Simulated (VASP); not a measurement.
# TeOs (P4/mmm) in VASP: single point with PBE

Aim: the single point of TeOs with PBE.

All numbers are computed with VASP 6.6.1; they aren't measurements. Logs are shortened: lines on timing, memory, paths and dates and some standing lists are left out, and cuts for length are marked.

### 1 The cell of the first run

The structure is tetragonal, space group P4/mmm (No. 123). The conventional cell has a = 3.218 Å, b = 3.218 Å, c = 3.551 Å, α = 90.00°, β = 90.00°, γ = 90.00°. Te (site symmetry 4/mmm) has 8 Os at 2.89 Å and 6 Te at 3.22 to 3.55 Å within 3.8 Å. Within 3.8 Å of Os (site symmetry 4/mmm) lie 8 Te at 2.89 Å and 6 Os at 3.22 to 3.55 Å.

The cell was built from a structure type or drawn by symmetry, and may not be a known phase.

### 2 Single point, PBE

INCAR

```
ALGO     = Normal         # electronic algorithm
EDIFF    = 1E-6           # SCF threshold, eV
ENCUT    = 520            # plane-wave cutoff, eV
GGA      = PE             # functional
ISIF     = 2              # what is computed and relaxed
ISMEAR   = 0              # smearing method
LASPH    = T              # aspherical terms in the spheres
LCHARG   = F              # write CHGCAR
LREAL    = F              # projectors in reciprocal space
LWAVE    = F              # write WAVECAR
NBANDS   = 14             # bands
NELM     = 100            # most SCF steps
PREC     = Accurate       # precision mode
SIGMA    = 0.1            # smearing width, eV
```

KPOINTS

```
k-points
0
Gamma
  6 6 6
```

POSCAR

```
TeOs
1.0
    3.2181583306      0.0000000000      0.0000000000
    0.0000000000      3.2181583306      0.0000000000
    0.0000000000      0.0000000000      3.5514797152
Te Os
1 1
Direct
    0.5000000000      0.5000000000      0.5000000000
    0.0000000000      0.0000000000      0.0000000000
```

Potentials or basis: VASP PAW PBE potentials, release 64 (Te, Os).

Launch:

```bash
$ cat potpaw_PBE.64/Te/POTCAR potpaw_PBE.64/Os/POTCAR > POTCAR
$ mpirun -np 1 vasp_std > vasp.out
```

OUTCAR:

```text
EDIFF = 1E-6
   ENCUT = 520
   GGA = PE
   ISIF = 2
   ISMEAR = 0
   LASPH = T
   LREAL = F
   NELM = 100
   PREC = Accurate

 ion  position               nearest neighbor table
   1  0.500  0.500  0.500-   2 2.89   2 2.89   2 2.89   2 2.89   2 2.89   2 2.89   2 2.89   2 2.89

   2  0.000  0.000  0.000-   1 2.89   1 2.89   1 2.89   1 2.89   1 2.89   1 2.89   1 2.89   1 2.89

  LATTYP: Found a simple tetragonal cell.
 ALAT       =     3.2181583306
 C/A-ratio  =     1.1035751975

  Lattice vectors:

 A1 = (   3.2181583306,   0.0000000000,   0.0000000000)
 A2 = (   0.0000000000,   3.2181583306,   0.0000000000)
 A3 = (   0.0000000000,   0.0000000000,   3.5514797152)

Analysis of symmetry for initial positions (statically):
=====================================================================
 Subroutine PRICEL returns:
 Original cell was already a primitive cell.

 Routine SETGRP: Setting up the symmetry group for a
 simple tetragonal supercell.

 Subroutine GETGRP returns: Found 16 space group operations
 (whereof 16 operations were pure point group operations)
 out of a pool of 16 trial point group operations.

The static configuration has the point symmetry D_4h.

Analysis of symmetry for dynamics (positions and initial velocities):
=====================================================================
 Subroutine PRICEL returns:
 Original cell was already a primitive cell.

 Routine SETGRP: Setting up the symmetry group for a
 simple tetragonal supercell.

 Subroutine GETGRP returns: Found 16 space group operations
 (whereof 16 operations were pure point group operations)
 out of a pool of 16 trial point group operations.

The dynamic configuration has the point symmetry D_4h.

 Subroutine INISYM returns: Found 16 space group operations
 (whereof 16 operations are pure point group operations),
 and found     1 'primitive' translations

----------------------------------------------------------------------------------------

                                     Primitive cell

  volume of cell :      36.7811

  direct lattice vectors                    reciprocal lattice vectors
     3.218158331  0.000000000  0.000000000     0.310736731  0.000000000  0.000000000
     0.000000000  3.218158331  0.000000000     0.000000000  0.310736731  0.000000000
     0.000000000  0.000000000  3.551479715     0.000000000  0.000000000  0.281572775

  length of vectors
     3.218158331  3.218158331  3.551479715     0.310736731  0.310736731  0.281572775

  position of ions in fractional coordinates (direct lattice)
     0.500000000  0.500000000  0.500000000
     0.000000000  0.000000000  0.000000000

  ion indices of the primitive-cell ions
   primitive index   ion index
                 1           1
                 2           2

----------------------------------------------------------------------------------------

 KPOINTS: k-points

Automatic generation of k-mesh.
 Grid dimensions read from file:
 generate k-points for:    6    6    6

 Generating k-lattice:

  Cartesian coordinates                     Fractional coordinates (reciprocal lattice)
     0.051789455  0.000000000  0.000000000     0.166666667  0.000000000  0.000000000
     0.000000000  0.051789455  0.000000000     0.000000000  0.166666667  0.000000000
     0.000000000  0.000000000  0.046928796     0.000000000  0.000000000  0.166666667

  Length of vectors
     0.051789455  0.051789455  0.046928796

  Shift w.r.t. Gamma in fractional coordinates (k-lattice)
     0.000000000  0.000000000  0.000000000

 Subroutine IBZKPT returns following result:
 ===========================================

 Found     40 irreducible k-points:

 Following reciprocal coordinates:
            Coordinates               Weight
  0.000000  0.000000  0.000000      1.000000
  0.166667  0.000000  0.000000      4.000000
  0.333333  0.000000  0.000000      4.000000
  0.500000  0.000000  0.000000      2.000000
  0.166667  0.166667  0.000000      4.000000
  0.333333  0.166667  0.000000      8.000000
[... 16 lines left out ...]
  0.333333  0.000000  0.333333      8.000000
  0.500000  0.000000  0.333333      4.000000
 [... further k-points ...]
   k-points           NKPTS =     40   k-points in BZ     NKDIM =     40   number of bands    NBANDS=     14
   number of dos      NEDOS =    301   number of ions     NIONS =      2
   total plane-waves  NPLWV =  16128
   dimension x,y,z NGX =    24 NGY =   24 NGZ =   28
   dimension x,y,z NGXF=    48 NGYF=   48 NGZF=   56
   ions per type =               1   1
   NGX,Y,Z   is equivalent  to a cutoff of  12.40, 12.40, 13.11 a.u.
   NGXF,Y,Z  is equivalent  to a cutoff of  24.80, 24.80, 26.21 a.u.
 SYSTEM =  unknown system
   PREC   = accura    normal or accurate (medium, high low for compatibility)
   ISTART =      0    job   : 0-new  1-cont  2-samecut
   ICHARG =      2    charge: 1-file 2-atom 10-const
   ISPIN  =      1    spin polarized calculation?
   LNONCOLLINEAR =      F non collinear calculations
   LSORBIT =      F    spin-orbit coupling
   LASPH  =      T    aspherical Exc in radial PAW
   ENCUT  =  520.0 eV  38.22 Ry    6.18 a.u.   5.98  5.98  6.60*2*pi/ulx,y,z
   NELM   =    100;   NELMIN=  2; NELMDL= -5     # of ELM steps
   EDIFF  = 0.1E-05   stopping-criterion for ELM
   LREAL  =      F    real-space projection
   EDIFFG = 0.1E-04   stopping-criterion for IOM
   NSW    =      0    number of steps for IOM
   IBRION =     -1    ionic relax: 0-MD 1-quasi-New 2-CG
   NFREE  =      0    steps in history (QN), initial steepest desc. (CG)
   ISIF   =      2    stress and relaxation
   ISYM   =      2    0-nonsym 1-usesym 2-fastsym
   POTIM  = 0.5000    time-step for ionic-motion
   TEBEG  =    0.0;   TEEND  =   0.0 temperature during run
   PSTRESS=    0.0 pullay stress
   NELECT =      14.0000    total number of electrons
   NUPDOWN=      -1.0000    fix difference up-down
   EMIN   =  10.00;   EMAX   =-10.00  energy-range for DOS
   EFERMI =   0.00;   METHOD = LEGACY
   ISMEAR =     0;   SIGMA  =   0.10  broadening in eV -4-tet -1-fermi 0-gaus
   EFERMI_NEDOS =   21; number of points for ismear=-14 and -15
   IALGO  =     38    algorithm
   IMIX   =      4    mixing-type and parameters
     AMIX     =   0.40;   BMIX     =  1.00
     AMIX_MAG =   1.60;   BMIX_MAG =  1.00
  volume/ion in A,a.u.               =      18.39       124.11
  Fermi-wavevector in a.u.,A,eV,Ry     =   1.186432  2.242031 19.151840  1.407621
  Thomas-Fermi vector in A             =   2.322605
   LORBIT       =      0    0 simple, 1 ext, 2 COOP (PROOUT), +10 PAW based schemes
   GGA     = PE    functional components
   LHFCALC =     F    Hartree Fock is set to
   AEXX    =    0.0000 exact exchange contribution
   IVDW    =     0    specifies the selected vdW correction
   LEPSILON=     F    determine dielectric tensor
   LRPA    =     F    only Hartree local field effects (RPA)
 non-spin polarized calculation
 Gauss-broadening in eV      SIGMA  =   0.10
  energy-cutoff  :      520.00
  volume of cell :       36.78
 maximum number of plane-waves:      1024
 NGX is ok and might be reduce to    24
   NGX = 11   NGY = 11   NGZ = 13

 number of electron      14.0000000 magnetization

 Free energy of the ion-electron system (eV)
  ---------------------------------------------------
  ext. energy  EPLUGINS =         0.00000000
  ---------------------------------------------------
  free energy    TOTEN  =       -12.47560625 eV

  energy without entropy =      -12.46740384  energy(sigma->0) =      -12.47150504

 E-fermi :  10.6927     XC(G=0): -12.2940

 val. band max:       10.6862896800   @ k =   0.1667   0.1667   0.1667
 cond. band min:      10.7036051239   @ k =   0.5000   0.0000   0.5000
 fundamental gap:      0.0173154440
 Fermi energy:        10.6926581521

 k-point     1 :       0.0000    0.0000    0.0000
  band No.  band energies     occupation
      1      -4.6713      2.00000
      2       6.6498      2.00000
      3       6.7197      2.00000
      4       8.1183      2.00000
      5       9.6822      2.00000
      6       9.6822      2.00000
      7      10.1357      2.00000
      8      10.1406      2.00000
      9      10.1406      2.00000
     10      12.6019      0.00000
     11      18.2816      0.00000
     12      18.9986      0.00000
     13      23.0400      0.00000
     14      24.4520      0.00000

 k-point     2 :       0.1667    0.0000    0.0000
  band No.  band energies     occupation
      1      -4.2711      2.00000
      2       5.8925      2.00000
      3       6.8329      2.00000
      4       7.2973      2.00000
      5       8.7764      2.00000
      6       8.9775      2.00000
      7       9.7170      2.00000
      8      10.8497      0.02637
      9      11.7947      0.00000
     10      14.1210      0.00000
     11      17.8778      0.00000
     12      20.2745      0.00000
     13      21.9521      0.00000
     14      23.6606      0.00000

 k-point     3 :       0.3333    0.0000    0.0000
  band No.  band energies     occupation
      1      -3.1857      2.00000
      2       3.1712      2.00000
      3       6.4264      2.00000
      4       7.1828      2.00000
      5       7.8498      2.00000
      6       9.7881      2.00000
      7      10.1324      2.00000
      8      12.8647      0.00000
      9      13.6663      0.00000
     10      14.8978      0.00000
     11      16.5608      0.00000
     12      18.7505      0.00000
     13      19.9624      0.00000
     14      20.4815      0.00000

 k-point     4 :       0.5000    0.0000    0.0000
  band No.  band energies     occupation
      1      -2.2752      2.00000
      2       1.5637      2.00000
      3       6.1059      2.00000
      4       7.3731      2.00000
      5       7.5193      2.00000
      6       9.8244      2.00000
      7      11.3869      0.00000
      8      14.7099      0.00000
      9      14.8153      0.00000
     10      14.9555      0.00000
     11      16.4476      0.00000
     12      16.8858      0.00000
     13      17.0932      0.00000
     14      18.7142      0.00000

 k-point     5 :       0.1667    0.1667    0.0000
  band No.  band energies     occupation
      1      -3.8884      2.00000
      2       6.0755      2.00000
      3       6.1535      2.00000
      4       7.1363      2.00000
      5       7.7858      2.00000
      6       9.2542      2.00000
      7      10.1298      2.00000
      8      10.4141      1.99992
      9      11.7838      0.00000
     10      15.4084      0.00000
     11      19.5064      0.00000
[... 276 lines left out ...]
 k-point    22 :       0.1667    0.0000    0.3333
  band No.  band energies     occupation
      1      -3.2897      2.00000
      2       3.0237      2.00000
      3       6.3289      2.00000
      4       7.4629      2.00000
      5       7.8670      2.00000
      6       9.7042      2.00000
      7       9.8317      2.00000
      8      11.7824      0.00000
      9      13.7953      0.00000
     10      15.8970      0.00000
     11      17.4851      0.00000
     12      19.4143      0.00000
     13      20.5179      0.00000
     14      21.1732      0.00000

 k-point    23 :       0.3333    0.0000    0.3333
  band No.  band energies     occupation
      1      -2.5207      2.00000
      2       3.6375      2.00000
      3       4.8147      2.00000
      4       7.4621      2.00000
      5       8.3411      2.00000
      6       9.1382      2.00000
      7      10.4031      1.99996
      8      10.8574      0.01979
      9      13.4764      0.00000
     10      13.5607      0.00000
     11      18.0889      0.00000
     12      21.0239      0.00000
     13      21.1215      0.00000
     14      21.1892      0.00000

 k-point    24 :       0.5000    0.0000    0.3333
  band No.  band energies     occupation
      1      -1.9867      2.00000
      2       3.0481      2.00000
      3       5.1409      2.00000
      4       7.0412      2.00000
      5       8.3719      2.00000
      6       9.2191      2.00000
      7      10.7770      0.23294
      8      11.1393      0.00000
      9      12.3086      0.00000
     10      13.1009      0.00000
     11      18.3913      0.00000
     12      20.3314      0.00000
     13      20.7464      0.00000
     14      21.4733      0.00000

 [... further k-points ...]

------------------------ aborting loop because EDIFF is reached ----------------------------------------

  FORCE on cell =-STRESS in cart. coord.  units (eV):
  Direction    XX          YY          ZZ          XY          YZ          ZX
  --------------------------------------------------------------------------------------
  -------------------------------------------------------------------------------------
  Total        0.0134577      0.0134577      0.0218322      0.0000000      0.0000000      0.0000000
  in kB        0.5862139      0.5862139      0.9510059      0.0000000      0.0000000      0.0000000
  external PRESSURE =       0.7078112 kB  Pullay stress =       0.0000000 kB

 VOLUME and BASIS-vectors are now :
 -----------------------------------------------------------------------------
  energy-cutoff  :      520.00
  volume of cell :       36.78
      direct lattice vectors                 reciprocal lattice vectors
     3.218158331  0.000000000  0.000000000     0.310736731  0.000000000  0.000000000
     0.000000000  3.218158331  0.000000000     0.000000000  0.310736731  0.000000000
     0.000000000  0.000000000  3.551479715     0.000000000  0.000000000  0.281572775

 POSITION                                       TOTAL-FORCE (eV/Angst)
 -----------------------------------------------------------------------------------
      1.60908      1.60908      1.77574         0.000000      0.000000      0.000000
      0.00000      0.00000      0.00000         0.000000      0.000000      0.000000
 -----------------------------------------------------------------------------------
    total drift:                               -0.000000      0.000000      0.000000

  FREE ENERGIE OF THE ION-ELECTRON SYSTEM (eV)
  ---------------------------------------------------
  free  energy   TOTEN  =       -12.4756062484 eV

  energy  without entropy=      -12.4674038401  energy(sigma->0) =      -12.47150504
```

Wall time 9 s (1 thread of AMD EPYC 9R45 (Zen 5), shared host); peak memory 0.13 GiB.

Results:

```
Free energy            : -12.4756 eV
Pressure               : 0.1 GPa
Band gap on the k mesh : zero (bands 7 and 8 overlap by 1.63 eV)
```

Levels at points of the mesh, in eV from the Fermi level:
| k point | band 3 | band 4 | band 5 | band 6 | band 7 | band 8 | band 9 | band 10 | band 11 | band 12 |
| --- | --- | --- | --- | --- | --- | --- | --- | --- | --- | --- |
| (0.00, 0.00, 0.00) | -3.97 | -2.57 | -1.01 | -1.01 | -0.56 | -0.55 | -0.55 | 1.91 | 7.59 | 8.31 |
| (0.50, 0.00, 0.00) | -4.59 | -3.32 | -3.17 | -0.87 | 0.69 | 4.02 | 4.12 | 4.26 | 5.75 | 6.19 |
| (0.50, 0.50, 0.00) | -6.11 | -3.98 | -2.49 | -2.49 | -0.73 | 0.32 | 0.68 | 2.25 | 7.62 | 7.62 |
| (0.00, 0.00, 0.50) | -3.61 | -3.37 | -3.37 | -0.61 | -0.53 | 4.35 | 4.35 | 5.01 | 5.94 | 7.83 |
| (0.50, 0.00, 0.50) | -5.88 | -4.48 | -1.90 | -1.65 | -0.11 | 0.01 | 1.43 | 1.70 | 8.87 | 9.16 |
| (0.50, 0.50, 0.50) | -7.24 | -6.90 | 0.05 | 0.72 | 1.08 | 1.30 | 1.30 | 2.96 | 2.96 | 3.56 |

Caveat: spin-orbit coupling is left out, which moves the levels of the heavy elements.
